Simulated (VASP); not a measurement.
# InAs in VASP: single point with PBE

Aim: the single point of InAs with PBE.

Program: VASP 6.6.1. These are calculated values, not measurements. Logs are shortened: lines on timing, memory, paths and dates and some standing lists are left out, and cuts for length are marked.

## (1) The cell of the first run

The cell holds a slab with vacuum, 8 atoms: a = 4.375 Å, b = 6.187 Å, c = 25.276 Å, α = 90.00°, β = 90.00°, γ = 90.00°.

## (2) Single point, PBE

File INCAR:

```
SYSTEM = InAs
ALGO = Normal ; DIPOL = 0.5 0.5 0.376
EDIFF = 1E-6 ; ENCUT = 400
GGA = PE ; GGA_COMPAT = .False.
IDIPOL = 3 ; ISIF = 2
ISMEAR = 0 ; LASPH = .True.
LCHARG = .False. ; LDIPOL = .True.
LREAL = .False. ; LWAVE = .False.
NBANDS = 46 ; NELM = 120
NELMDL = -8 ; PREC = Accurate
SIGMA = 0.05
```

File KPOINTS:

```
k-points
0
Gamma
  8 6 1
  0 0 0
```

File POSCAR:

```
InAs
1.0
    4.3745686972      0.0000000000      0.0000000000
    0.0000000000      6.1865743313      0.0000000000
    0.0000000000      0.0000000000     25.2764007849
In As
4 4
Direct
    0.0000000000     -0.1146974950      0.2625026060
    0.5000000000      0.3110082630      0.3253754697
    0.0000000000     -0.1768024240      0.4169635783
    0.5000000000      0.3216613223      0.5035190383
    0.5000000000      0.0958848442      0.2330585868
    0.0000000000      0.5620312081      0.3317134489
    0.5000000000      0.0770258834      0.4162015453
    0.0000000000      0.6339938603      0.5146968708
```

Potentials or basis: VASP PAW PBE potentials, release 64 (In_d, As).

Started as:

```sh
> cat potpaw_PBE.64/In_d/POTCAR potpaw_PBE.64/As/POTCAR > POTCAR
> mpirun -np 1 vasp_std > vasp.out
```

OUTCAR:

```text
SYSTEM = InAs
   EDIFF = 1E-6
   ENCUT = 400
   GGA = PE
   ISIF = 2
   ISMEAR = 0
   LASPH = .True.
   LREAL = .False.
   NELM = 120
   NELMDL = -8
   PREC = Accurate

 ion  position               nearest neighbor table
   1  0.000  0.885  0.263-   5 2.65   5 2.65   6 2.66   2 3.77   2 3.77   3 3.92
   2  0.500  0.311  0.325-   5 2.69   6 2.69   6 2.69   7 2.71   1 3.77   1 3.77
   3  0.000  0.823  0.417-   7 2.69   7 2.69   6 2.69   8 2.73   1 3.92
   4  0.500  0.322  0.504-   7 2.68   8 2.93   8 2.93
   5  0.500  0.096  0.233-   1 2.65   1 2.65   2 2.69
   6  0.000  0.562  0.332-   1 2.66   2 2.69   2 2.69   3 2.69
   7  0.500  0.077  0.416-   4 2.68   3 2.69   3 2.69   2 2.71
   8  0.000  0.634  0.515-   3 2.73   4 2.93   4 2.93

  LATTYP: Found a simple orthorhombic cell.
 ALAT       =     4.3745686972
 B/A-ratio  =     1.4142135510
 C/A-ratio  =     5.7780326552

  Lattice vectors:

 A1 = (   4.3745686972,   0.0000000000,   0.0000000000)
 A2 = (   0.0000000000,   6.1865743313,   0.0000000000)
 A3 = (   0.0000000000,   0.0000000000,  25.2764007849)

Analysis of symmetry for initial positions (statically):
=====================================================================
 Subroutine PRICEL returns:
 Original cell was already a primitive cell.

 Routine SETGRP: Setting up the symmetry group for a
 simple orthorhombic supercell.

 Subroutine GETGRP returns: Found  2 space group operations
 (whereof  2 operations were pure point group operations)
 out of a pool of  8 trial point group operations.

The static configuration has the point symmetry C_1h.

Analysis of symmetry for dynamics (positions and initial velocities):
=====================================================================
 Subroutine PRICEL returns:
 Original cell was already a primitive cell.

 Routine SETGRP: Setting up the symmetry group for a
 simple orthorhombic supercell.

 Subroutine GETGRP returns: Found  2 space group operations
 (whereof  2 operations were pure point group operations)
 out of a pool of  8 trial point group operations.

The dynamic configuration has the point symmetry C_1h.

 Subroutine INISYM returns: Found  2 space group operations
 (whereof  2 operations are pure point group operations),
 and found     1 'primitive' translations

[... 109 lines left out ...]
   POTIM  = 0.5000    time-step for ionic-motion
   TEBEG  =    0.0;   TEEND  =   0.0 temperature during run
   PSTRESS=    0.0 pullay stress
   NELECT =      72.0000    total number of electrons
   NUPDOWN=      -1.0000    fix difference up-down
   EMIN   =  10.00;   EMAX   =-10.00  energy-range for DOS
   EFERMI =   0.00;   METHOD = LEGACY
   ISMEAR =     0;   SIGMA  =   0.05  broadening in eV -4-tet -1-fermi 0-gaus
   EFERMI_NEDOS =   21; number of points for ismear=-14 and -15
   IALGO  =     38    algorithm
   IMIX   =      4    mixing-type and parameters
     AMIX     =   0.40;   BMIX     =  1.00
     AMIX_MAG =   1.60;   BMIX_MAG =  1.00
  volume/ion in A,a.u.               =      85.51       577.04
  Fermi-wavevector in a.u.,A,eV,Ry     =   0.772951  1.460666  8.128850  0.597454
  Thomas-Fermi vector in A             =   1.874692
   LORBIT       =      0    0 simple, 1 ext, 2 COOP (PROOUT), +10 PAW based schemes
   GGA     = PE    functional components
   LHFCALC =     F    Hartree Fock is set to
   AEXX    =    0.0000 exact exchange contribution
   IVDW    =     0    specifies the selected vdW correction
   LEPSILON=     F    determine dielectric tensor
   LRPA    =     F    only Hartree local field effects (RPA)
 non-spin polarized calculation
 Gauss-broadening in eV      SIGMA  =   0.05
  energy-cutoff  :      400.00
  volume of cell :      684.07
 maximum number of plane-waves:     12484
 NGX is ok and might be reduce to    30
   NGX = 15   NGY = 21   NGZ = 83

 dipolmoment           0.000000      0.000000     -0.005978 electrons x Angstroem

 number of electron      71.9999975 magnetization

 dipolmoment           0.000000      0.000000      0.008719 electrons x Angstroem

 Free energy of the ion-electron system (eV)
  ---------------------------------------------------
  ext. energy  EPLUGINS =         0.00000000
  ---------------------------------------------------
  free energy    TOTEN  =       -28.61288553 eV

  energy without entropy =      -28.61156222  energy(sigma->0) =      -28.61222387

 E-fermi :  -1.4574     XC(G=0):  -3.6366

 val. band max:       -1.4580226541   @ k =   0.0000   0.0000   0.0000
 cond. band min:      -1.3607217754   @ k =   0.5000   0.5000   0.0000
 fundamental gap:      0.0973008786
 Fermi energy:        -1.4573873405

 k-point     1 :       0.0000    0.0000    0.0000
  band No.  band energies     occupation
      1     -16.3116      2.00000
      2     -16.2151      2.00000
      3     -16.1731      2.00000
      4     -16.1692      2.00000
      5     -16.1451      2.00000
      6     -16.1241      2.00000
[... 969 lines left out ...]
     45       2.7270      0.00000
     46       2.9696      0.00000

------------------------ aborting loop because EDIFF is reached ----------------------------------------

 vacuum level on the upper side and lower side of the slab       (xc-potential included)        -0.093        -0.152

  FORCE on cell =-STRESS in cart. coord.  units (eV):
  Direction    XX          YY          ZZ          XY          YZ          ZX
  --------------------------------------------------------------------------------------
  -------------------------------------------------------------------------------------
  Total       -3.1791297     -3.9632927     -1.0837424      0.0000000      0.5910802      0.0000000
  in kB       -7.4459158     -9.2825228     -2.5382590      0.0000000      1.3843830      0.0000000
  external PRESSURE =      -6.4222325 kB  Pullay stress =       0.0000000 kB

 VOLUME and BASIS-vectors are now :
 -----------------------------------------------------------------------------
  energy-cutoff  :      400.00
  volume of cell :      684.07
      direct lattice vectors                 reciprocal lattice vectors
     4.374568697  0.000000000  0.000000000     0.228593964  0.000000000  0.000000000
     0.000000000  6.186574331  0.000000000     0.000000000  0.161640344  0.000000000
     0.000000000  0.000000000 25.276400785     0.000000000  0.000000000  0.039562595

 POSITION                                       TOTAL-FORCE (eV/Angst)
 -----------------------------------------------------------------------------------
      0.00000      5.47699      6.63512         0.000000     -0.134518      0.060414
      2.18728      1.92408      8.22432         0.000000      0.203752     -0.013623
      0.00000      5.09277     10.53934         0.000000     -0.484823      0.466252
      2.18728      1.98998     12.72715         0.000000      1.843845     -0.463660
      2.18728      0.59320      5.89088         0.000000      0.015507      0.049623
      0.00000      3.47705      8.38452         0.000000      0.105994     -0.148571
      2.18728      0.47653     10.52008         0.000000     -0.254447     -0.000507
      0.00000      3.92225     13.00968         0.000000     -1.295311      0.050073
 -----------------------------------------------------------------------------------
    total drift:                                0.000000     -0.001999     -0.003748

  FREE ENERGIE OF THE ION-ELECTRON SYSTEM (eV)
  ---------------------------------------------------
  free  energy   TOTEN  =       -28.6128855259 eV

  energy  without entropy=      -28.6115622152  energy(sigma->0) =      -28.61222387

 vacuum level on the upper side and lower side of the slab         2.924         2.863
```

OSZICAR:

```text
N       E                     dE             d eps       ncg     rms          rms(c)
DAV:   1     0.519987870289E+03    0.51999E+03   -0.25903E+04  2248   0.105E+03
DAV:   2     0.245699850588E+02   -0.49542E+03   -0.48772E+03  2112   0.297E+02
DAV:   3    -0.276642465526E+02   -0.52234E+02   -0.51865E+02  2248   0.131E+02
[... 21 lines left out ...]
DAV:  25    -0.286128779882E+02   -0.41992E-05   -0.14812E-07  1410   0.134E-03    0.273E-04
DAV:  26    -0.286128806232E+02   -0.26350E-05   -0.12935E-07  1476   0.126E-03    0.164E-04
DAV:  27    -0.286128838395E+02   -0.32163E-05   -0.80458E-08  1380   0.137E-03    0.122E-04
DAV:  28    -0.286128848772E+02   -0.10377E-05   -0.15523E-08  1264   0.559E-04    0.955E-05
DAV:  29    -0.286128855259E+02   -0.64862E-06   -0.14004E-08  1198   0.501E-04
   1 F= -.28612886E+02 E0= -.28612224E+02  d E =-.132331E-02
```

stdout:

```text
POSCAR found type information on POSCAR InAs
 POSCAR found :  2 types and       8 ions
 scaLAPACK will be used
 LDA part: xc-table for (Slater+PW92), standard interpolation
 POSCAR, INCAR and KPOINTS ok, starting setup
 FFT: planning ... GRIDC
 FFT: planning ... GRID_SOFT
 FFT: planning ... GRID
 WAVECAR not read
 entering main loop
```

Run time: 30 min. Hardware: 1 thread of Oxide Virtual Turin-like, shared host; peak memory 0.64 GiB.

What came out:

```
Free energy            : -28.6129 eV
Largest force          : 1.901 eV/Å
Band gap on the k mesh : zero (filled and empty bands touch)
```

Forces on the atoms (eV/Å):
```
In   0.000 -0.135  0.060
In   0.000  0.204 -0.014
In   0.000 -0.485  0.466
In   0.000  1.844 -0.464
As   0.000  0.016  0.050
As   0.000  0.106 -0.149
As   0.000 -0.254 -0.001
As   0.000 -1.295  0.050
```

Caveat: spin-orbit coupling is left out, which moves the levels of the heavy elements.

The gap in the log of VASP goes by the Fermi energy; the results here count the filled bands.